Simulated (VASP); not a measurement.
# PrW2I2 (P4/mmm) in VASP: relaxation of cell and atoms with PBE

Aim: the relaxation of cell and atoms of PrW2I2 with PBE.

Everything below comes from runs of VASP 6.6.1. Logs are shortened: lines on timing, memory, paths and dates and some standing lists are left out, and cuts for length are marked.

## Step 1: The cell of the first run

The structure is tetragonal, space group P4/mmm (No. 123). Conventional cell: a = 4.846 Å, b = 4.846 Å, c = 6.406 Å, α = 90.00°, β = 90.00°, γ = 90.00°. Pr (site symmetry 4/mmm) has 8 W at 3.85 Å and 8 I at 4.02 Å and 4 Pr at 4.85 Å within 5.1 Å. W (site symmetry 4mm) has 4 I at 2.82 Å and 2 W at 2.88 to 3.53 Å within 3.7 Å. I (site symmetry mmm) has 4 W at 2.82 Å and 4 I at 3.43 Å within 3.7 Å.

The cell was generated, and may not be a known phase.

## Step 2: Relaxation of cell and atoms, PBE

File INCAR:

```
PREC     = Accurate       # precision mode
ENCUT    = 500            # plane-wave cutoff, eV
EDIFF    = 1E-7           # SCF threshold, eV
ISMEAR   = 0              # smearing method
SIGMA    = 0.2            # smearing width, eV
LREAL    = F              # projectors in reciprocal space
LASPH    = T              # aspherical terms in the spheres
NELM     = 200            # most SCF steps
ALGO     = Normal         # electronic algorithm
ISIF     = 3              # what is computed and relaxed
LWAVE    = F              # write WAVECAR
LCHARG   = F              # write CHGCAR
GGA      = PE             # functional
IBRION   = 2              # ionic algorithm
NSW      = 36             # ionic steps
EDIFFG   = -0.08          # ionic threshold
GGA_COMPAT= F            
NELMIN   = 4            
LMAXMIX  = 6              # l up to which the mixer works
```

File KPOINTS:

```
Automatic mesh
0
Gamma
  4 4 3
```

File POSCAR:

```
PrW2I2
1.0
    4.8455737100      0.0000000000      0.0000000000
    0.0000000000      4.8455737100      0.0000000000
    0.0000000000      0.0000000000      6.4060868800
Pr W I
1 2 2
Direct
    0.0000000000      0.0000000000      0.0000000000
    0.5000000000      0.5000000000      0.7247068300
    0.5000000000      0.5000000000      0.2752931700
    0.5000000000      0.0000000000      0.5000000000
    0.0000000000      0.5000000000      0.5000000000
```

Potentials or basis: VASP PAW PBE potentials, release 64 (Pr_3, W_sv, I), 4f in core.

Run with:

```console
$ cat potpaw_PBE.64/Pr_3/POTCAR potpaw_PBE.64/W_sv/POTCAR potpaw_PBE.64/I/POTCAR > POTCAR
$ mpirun -np 1 vasp_std > vasp.out
```

OUTCAR:

```text
PREC = Accurate
   ENCUT = 500
   EDIFF = 1E-7
   ISMEAR = 0
   LREAL = F
   LASPH = T
   NELM = 200
   ISIF = 3
   GGA = PE
   IBRION = 2
   NSW = 36
   EDIFFG = -0.08
   NELMIN = 4

 ion  position               nearest neighbor table
   1  0.000  0.000  0.000-
   2  0.500  0.500  0.725-   4 2.82   5 2.82   4 2.82   5 2.82   3 2.88
   3  0.500  0.500  0.275-   4 2.82   5 2.82   4 2.82   5 2.82   2 2.88
   4  0.500  0.000  0.500-   2 2.82   3 2.82   2 2.82   3 2.82   5 3.43   5 3.43   5 3.43   5 3.43

   5  0.000  0.500  0.500-   2 2.82   3 2.82   2 2.82   3 2.82   4 3.43   4 3.43   4 3.43   4 3.43

  LATTYP: Found a simple tetragonal cell.
 ALAT       =     4.8455737100
 C/A-ratio  =     1.3220492068

  Lattice vectors:

 A1 = (   4.8455737100,   0.0000000000,   0.0000000000)
 A2 = (   0.0000000000,   4.8455737100,   0.0000000000)
 A3 = (   0.0000000000,   0.0000000000,   6.4060868800)

Analysis of symmetry for initial positions (statically):
=====================================================================
 Subroutine PRICEL returns:
 Original cell was already a primitive cell.

 Routine SETGRP: Setting up the symmetry group for a
 simple tetragonal supercell.

 Subroutine GETGRP returns: Found 16 space group operations
 (whereof 16 operations were pure point group operations)
 out of a pool of 16 trial point group operations.

The static configuration has the point symmetry D_4h.

Analysis of symmetry for dynamics (positions and initial velocities):
=====================================================================
 Subroutine PRICEL returns:
 Original cell was already a primitive cell.

 Routine SETGRP: Setting up the symmetry group for a
 simple tetragonal supercell.

 Subroutine GETGRP returns: Found 16 space group operations
 (whereof 16 operations were pure point group operations)
 out of a pool of 16 trial point group operations.

The dynamic configuration has the point symmetry D_4h.

 Subroutine INISYM returns: Found 16 space group operations
 (whereof 16 operations are pure point group operations),
 and found     1 'primitive' translations

----------------------------------------------------------------------------------------

                                     Primitive cell

  volume of cell :     150.4123

  direct lattice vectors                    reciprocal lattice vectors
     4.845573710  0.000000000  0.000000000     0.206373912  0.000000000  0.000000000
     0.000000000  4.845573710  0.000000000     0.000000000  0.206373912  0.000000000
     0.000000000  0.000000000  6.406086880     0.000000000  0.000000000  0.156101536

  length of vectors
     4.845573710  4.845573710  6.406086880     0.206373912  0.206373912  0.156101536

  position of ions in fractional coordinates (direct lattice)
     0.000000000  0.000000000  0.000000000
     0.500000000  0.500000000  0.724706830
     0.500000000  0.500000000  0.275293170
     0.500000000  0.000000000  0.500000000
     0.000000000  0.500000000  0.500000000

  ion indices of the primitive-cell ions
   primitive index   ion index
                 1           1
                 2           2
                 3           3
                 4           4
                 5           5

----------------------------------------------------------------------------------------

 KPOINTS: Automatic mesh

Automatic generation of k-mesh.
 Grid dimensions read from file:
 generate k-points for:    4    4    3

 Generating k-lattice:

  Cartesian coordinates                     Fractional coordinates (reciprocal lattice)
     0.051593478  0.000000000  0.000000000     0.250000000  0.000000000  0.000000000
     0.000000000  0.051593478  0.000000000     0.000000000  0.250000000  0.000000000
     0.000000000  0.000000000  0.052033845     0.000000000  0.000000000  0.333333333

  Length of vectors
     0.051593478  0.051593478  0.052033845

  Shift w.r.t. Gamma in fractional coordinates (k-lattice)
     0.000000000  0.000000000  0.000000000

 Subroutine IBZKPT returns following result:
 ===========================================

 Found     12 irreducible k-points:

 Following reciprocal coordinates:
            Coordinates               Weight
  0.000000  0.000000  0.000000      1.000000
  0.250000  0.000000  0.000000      4.000000
  0.500000  0.000000  0.000000      2.000000
  0.250000  0.250000  0.000000      4.000000
  0.500000  0.250000  0.000000      4.000000
  0.500000  0.500000  0.000000      1.000000
  0.000000  0.000000  0.333333      2.000000
  0.250000  0.000000  0.333333      8.000000
  0.500000  0.000000  0.333333      4.000000
  0.250000  0.250000  0.333333      8.000000
  0.500000  0.250000  0.333333      8.000000
  0.500000  0.500000  0.333333      2.000000
   k-points           NKPTS =     12   k-points in BZ     NKDIM =     12   number of bands    NBANDS=     31
   number of dos      NEDOS =    301   number of ions     NIONS =      5
   total plane-waves  NPLWV =  62208
   dimension x,y,z NGX =    36 NGY =   36 NGZ =   48
   dimension x,y,z NGXF=    72 NGYF=   72 NGZF=   96
   ions per type =               1   2   2
   NGX,Y,Z   is equivalent  to a cutoff of  12.35, 12.35, 12.46 a.u.
   NGXF,Y,Z  is equivalent  to a cutoff of  24.70, 24.70, 24.91 a.u.
 SYSTEM =  unknown system
   PREC   = accura    normal or accurate (medium, high low for compatibility)
   ISTART =      0    job   : 0-new  1-cont  2-samecut
   ICHARG =      2    charge: 1-file 2-atom 10-const
   ISPIN  =      1    spin polarized calculation?
   LNONCOLLINEAR =      F non collinear calculations
   LSORBIT =      F    spin-orbit coupling
   LASPH  =      T    aspherical Exc in radial PAW
   ENCUT  =  500.0 eV  36.75 Ry    6.06 a.u.   8.83  8.83 11.68*2*pi/ulx,y,z
   NELM   =    200;   NELMIN=  4; NELMDL= -5     # of ELM steps
   EDIFF  = 0.1E-06   stopping-criterion for ELM
   LREAL  =      F    real-space projection
   EDIFFG = -.8E-01   stopping-criterion for IOM
   NSW    =     36    number of steps for IOM
   IBRION =      2    ionic relax: 0-MD 1-quasi-New 2-CG
   NFREE  =      1    steps in history (QN), initial steepest desc. (CG)
   ISIF   =      3    stress and relaxation
   ISYM   =      2    0-nonsym 1-usesym 2-fastsym
   POTIM  = 0.5000    time-step for ionic-motion
   TEBEG  =    0.0;   TEEND  =   0.0 temperature during run
   PSTRESS=    0.0 pullay stress
   NELECT =      53.0000    total number of electrons
   NUPDOWN=      -1.0000    fix difference up-down
   EMIN   =  10.00;   EMAX   =-10.00  energy-range for DOS
   EFERMI =   0.00;   METHOD = LEGACY
   ISMEAR =     0;   SIGMA  =   0.20  broadening in eV -4-tet -1-fermi 0-gaus
   EFERMI_NEDOS =   21; number of points for ismear=-14 and -15
   IALGO  =     38    algorithm
   IMIX   =      4    mixing-type and parameters
     AMIX     =   0.40;   BMIX     =  1.00
     AMIX_MAG =   1.60;   BMIX_MAG =  1.00
  volume/ion in A,a.u.               =      30.08       203.01
  Fermi-wavevector in a.u.,A,eV,Ry     =   1.156305  2.185099 18.191548  1.337041
  Thomas-Fermi vector in A             =   2.292926
   LORBIT       =      0    0 simple, 1 ext, 2 COOP (PROOUT), +10 PAW based schemes
   GGA     = PE    functional components
   LHFCALC =     F    Hartree Fock is set to
   AEXX    =    0.0000 exact exchange contribution
   IVDW    =     0    specifies the selected vdW correction
   LEPSILON=     F    determine dielectric tensor
   LRPA    =     F    only Hartree local field effects (RPA)
 conjugate gradient relaxation of ions
 non-spin polarized calculation
 Gauss-broadening in eV      SIGMA  =   0.20
  energy-cutoff  :      500.00
  volume of cell :      150.41
 maximum number of plane-waves:      3848
 NGX is ok and might be reduce to    36

--------------------------------------- Ionic step        1  -------------------------------------------

 number of electron      53.0000004 magnetization

 Free energy of the ion-electron system (eV)
  ---------------------------------------------------
  ext. energy  EPLUGINS =         0.00000000
  ---------------------------------------------------
  free energy    TOTEN  =       -26.56747826 eV

  energy without entropy =      -26.42207945  energy(sigma->0) =      -26.49477885

 E-fermi :   6.2520     XC(G=0):  -9.9402

 val. band max:        6.2516195293   @ k =   0.2500   0.2500   0.3333
 cond. band min:       6.2534621201   @ k =   0.2500   0.0000   0.0000
 fundamental gap:      0.0018425907
 Fermi energy:         6.2520203837

 k-point     1 :       0.0000    0.0000    0.0000
  band No.  band energies     occupation
      1     -67.9528      2.00000
      2     -67.9360      2.00000
      3     -32.2478      2.00000
      4     -32.1907      2.00000
      5     -32.1907      2.00000
      6     -32.1517      2.00000
[... 507 lines left out ...]
  FREE ENERGIE OF THE ION-ELECTRON SYSTEM (eV)
  ---------------------------------------------------
  free  energy   TOTEN  =       -28.1210229455 eV

  energy  without entropy=      -28.0140001685  energy(sigma->0) =      -28.06751156

[... ionic steps 4 to 15 ...]

--------------------------------------- Ionic step       16  -------------------------------------------

 number of electron      53.0000006 magnetization

------------------------ aborting loop because EDIFF is reached ----------------------------------------

  FORCE on cell =-STRESS in cart. coord.  units (eV):
  Direction    XX          YY          ZZ          XY          YZ          ZX
  --------------------------------------------------------------------------------------
  -------------------------------------------------------------------------------------
  Total        0.3300779      0.3300779      0.1014651      0.0000000      0.0000000     -0.0000000
  in kB        4.0218250      4.0218250      1.2362988      0.0000000      0.0000000     -0.0000000
  external PRESSURE =       3.0933163 kB  Pullay stress =       0.0000000 kB
[... 63 lines left out ...]
  energy  without entropy=      -29.9314763438  energy(sigma->0) =      -29.95619082

--------------------------------------- Ionic step       18  -------------------------------------------

 number of electron      53.0000007 magnetization

 Free energy of the ion-electron system (eV)
  ---------------------------------------------------
  ext. energy  EPLUGINS =         0.00000000
  ---------------------------------------------------
  free energy    TOTEN  =       -29.98159073 eV

  energy without entropy =      -29.93216823  energy(sigma->0) =      -29.95687948

 E-fermi :   7.6803     XC(G=0): -10.5594

 val. band max:        7.5364738137   @ k =   0.2500   0.2500   0.3333
 cond. band min:       7.7900293990   @ k =   0.2500   0.0000   0.0000
 fundamental gap:      0.2535555854
 Fermi energy:         7.6802759935

 k-point     1 :       0.0000    0.0000    0.0000
  band No.  band energies     occupation
      1     -66.3657      2.00000
      2     -66.1245      2.00000
      3     -31.6364      2.00000
      4     -30.5961      2.00000
      5     -30.5961      2.00000
      6     -30.3268      2.00000
[... 429 lines left out ...]
  FREE ENERGIE OF THE ION-ELECTRON SYSTEM (eV)
  ---------------------------------------------------
  free  energy   TOTEN  =       -29.9815907290 eV

  energy  without entropy=      -29.9321682349  energy(sigma->0) =      -29.95687948

 reached required accuracy - stopping structural energy minimisation
```

Wall time 6.8 min (1 thread of Intel Xeon 6975P-C (Granite Rapids), shared host); peak memory 0.3 GiB.

Results:

```
Free energy                           : -29.9816 eV
Relaxed volume                        : 26.44 Å³/atom
Relaxed cell                          : a = 4.943 Å, b = 4.943 Å, c = 5.411 Å, α = 90.00°, β = 90.00°, γ = 90.00°
Space group after relaxing (to 0.1 Å) : P4/mmm (No. 123)
Energy gained by relaxing             : 682.8 meV/atom
Ionic steps                           : 18
Pressure after relaxing               : 0.1 GPa
Largest force after relaxing          : 0.039 eV/Å
Band gap on the k mesh                : zero (an odd number of electrons rules out a gap without spin polarisation)
```

Forces in eV/Å, atoms in the order of the input:
```
Pr   0.000  0.000  0.000
W    0.000  0.000  0.039
W    0.000  0.000 -0.039
I    0.000  0.000  0.000
I    0.000  0.000  0.000
```

Stress tensor (GPa, compression positive):
```
-0.02  0.00  0.00
 0.00 -0.02  0.00
 0.00  0.00  0.20
```

Step by step:
| step | energy change (eV) | largest force (eV/Å) | pressure (GPa) | volume (Å³) |
| --- | --- | --- | --- | --- |
| 1 | 0.0000 | 1.2220 | -5.92 | 150.41 |
| 2 | -1.4894 | 3.8650 | 4.80 | 126.75 |
| 3 | -1.5535 | 4.5259 | 8.90 | 122.01 |
| 4 | -2.2068 | 4.1305 | 9.43 | 119.68 |
| 5 | -2.1526 | 0.3519 | 15.74 | 115.69 |
| 6 | -2.3707 | 3.4745 | 10.93 | 118.12 |
| 7 | -2.3833 | 2.7367 | 12.20 | 117.22 |
| 8 | -2.9793 | 1.4037 | 5.13 | 124.64 |
| 9 | -3.1637 | 0.8066 | -1.48 | 138.12 |
| 10 | -3.2003 | 0.2046 | -0.25 | 134.46 |
| 11 | -3.2010 | 0.1160 | -0.04 | 133.91 |
| 12 | -3.2817 | 0.4021 | -0.83 | 134.09 |
| 13 | -3.3419 | 1.2830 | -2.14 | 134.36 |
| 14 | -3.3934 | 0.8308 | -0.74 | 132.34 |
| 15 | -3.4040 | 0.5045 | 0.27 | 131.02 |
| 16 | -3.4123 | 0.1814 | 0.31 | 131.49 |
| 17 | -3.4134 | 0.0008 | 0.34 | 131.73 |
| 18 | -3.4141 | 0.0394 | 0.05 | 132.21 |

Final structure:
```cif
data_structure
_symmetry_space_group_name_H-M 'P 1'
_symmetry_Int_Tables_number 1
_cell_length_a 4.9430
_cell_length_b 4.9430
_cell_length_c 5.4109
_cell_angle_alpha 90.000
_cell_angle_beta 90.000
_cell_angle_gamma 90.000
_cell_volume 132.21
loop_
_atom_site_label
_atom_site_type_symbol
_atom_site_fract_x
_atom_site_fract_y
_atom_site_fract_z
_atom_site_occupancy
Pr1 Pr 0.00000 0.00000 0.00000 1
W1 W 0.50000 0.50000 0.78981 1
W2 W 0.50000 0.50000 0.21019 1
I1 I 0.50000 0.00000 0.50000 1
I2 I 0.00000 0.50000 0.50000 1
```

Caveat: a cell axis changed by over 15 % at a fixed basis, so the end point is rough; spin-orbit coupling is left out, which moves the levels of the heavy elements; the 4f electrons are frozen in the core, so they carry no moment and show no levels; the run has no spin polarisation; the relaxation stopped at a loose force limit of 0.08 eV/Å, so its end isn't a converged minimum. Spin polarisation is off, so any magnetic state and its effect on volume and gap are missing.

The gap in the log of VASP goes by the Fermi energy; the results here count the filled bands.